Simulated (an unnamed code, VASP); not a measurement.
Sr: VASP beside the unnamed code

```
CELL_PARAMETERS angstrom
4.20167 0.00000 0.00000
-2.10083 3.37212 0.00000
0.00000 0.00000 7.36002
ATOMIC_POSITIONS crystal
Sr 0.33333 0.66667 0.25000
Sr 0.66667 0.33333 0.75000
```

Change from the starting cell: strain +e along x and -e along y +0.0367, strain +e along z and -e/2 along x and y +0.0700.

Alike in both runs: task single point; functional PBEsol; k mesh 12 × 12 × 8; occupations gaussian, width 0.15 eV; no spin polarisation.

```csv
,VASP,unnamed code
version,VASP 6.6.1,unnamed code
potentials or method,"VASP PAW PBE potentials, release 64 (Sr_sv)","scalar-relativistic, plane waves, PAW"
plane-wave cutoff (eV),520,420
valence electrons in the cell,20,20
```

VASP gave:

* gap on the k mesh at the Fermi level (eV): none
* pressure (GPa): 0.2
* traceless stress, the component that is largest in VASP (GPa): -1.90
* rms of the force components (eV/Å): 0.028

Estimate the unnamed code's values.

gap on the k mesh at the Fermi level (eV): none; pressure (GPa): 0.2; traceless stress, the component that is largest in VASP (GPa): -1.89; rms of the force components (eV/Å): 0.028.

VASP's potentials were made for PBE, not for PBEsol. Atom by atom the forces differ by 0.000 eV/Å (rms over components). A gap of «none» marks a metal or a gap that the smearing closes.

How long it took:

|  | VASP | unnamed code |
| --- | --- | --- |
| wall time | not given | 26 s |
| run on | 1 core | 1 thread |
| processor | AMD EPYC 7R43 (Zen 3) | Arm Neoverse N1 |
| launch command | `mpirun -np 1 vasp_std > vasp.out` | `dft run input.yaml --threads 1 --pin off --max-ram 2048MiB --backend cpu --events-out ev --progress --plain --runs-dir out` |

Each run was timed once on a host shared with other jobs, which can slow it. A run may also have computed things that aren't shown. The unnamed code was a development build. These times show the scale of the cost.
